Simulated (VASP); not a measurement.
## BaTiO3: single point with PBE

Crystal: BaTiO3.

```xyz
5
Lattice="4.0195 0.0000 0.0000 0.0000 4.0195 0.0000 0.0000 0.0000 4.0195" Properties=species:S:1:pos:R:3 pbc="T T T"
Ba    0.0000    0.0000    0.0000
Ti    2.0097    2.0097    2.0097
O     2.0097    2.0097    0.0000
O     0.0000    2.0097    2.0097
O     2.0097    0.0000    2.0097
```

```
Program                : VASP 6.6.1
Task                   : single point
Functional             : PBE
Potentials or basis    : VASP PAW PBE potentials, release 64 (Ba_sv, Ti_sv, O)
Cutoff                 : 600 eV
k mesh                 : 8 × 8 × 8
Occupations            : gaussian, width 0.02 eV
Spin                   : no spin polarisation
Dipole correction      : no
Further INCAR settings : ALGO = Normal; EDIFF = 1e-06; NBANDS = 28
```

```
Pressure               : 1.5 GPa
Band gap on the k mesh : 1.72 eV (least direct gap 1.88 eV)
```

Levels at points of the mesh, in eV from the valence-band top:
| k point | band 16 | band 17 | band 18 | band 19 | band 20 | band 21 | band 22 | band 23 | band 24 | band 25 |
| --- | --- | --- | --- | --- | --- | --- | --- | --- | --- | --- |
| (0.00, 0.00, 0.00) | -1.07 | -1.07 | -0.16 | -0.16 | -0.16 | 1.72 | 1.72 | 1.72 | 3.82 | 3.82 |
| (0.50, 0.00, 0.00) | -1.88 | -1.81 | -1.81 | -0.71 | -0.71 | 1.87 | 3.42 | 3.42 | 3.82 | 5.80 |
| (0.50, 0.50, 0.00) | -2.65 | -1.72 | -0.88 | -0.88 | -0.09 | 3.43 | 3.43 | 3.84 | 4.65 | 7.53 |
| (0.50, 0.50, 0.50) | -2.41 | -2.41 | 0.00 | 0.00 | 0.00 | 4.08 | 4.08 | 4.08 | 6.67 | 6.67 |

It took 100 s on 1 thread of Intel Xeon 8481C (shared host), peak memory 0.23 GiB.

Caveat: spin-orbit coupling is left out, which moves the levels of the heavy elements. A k mesh can miss the band edges.
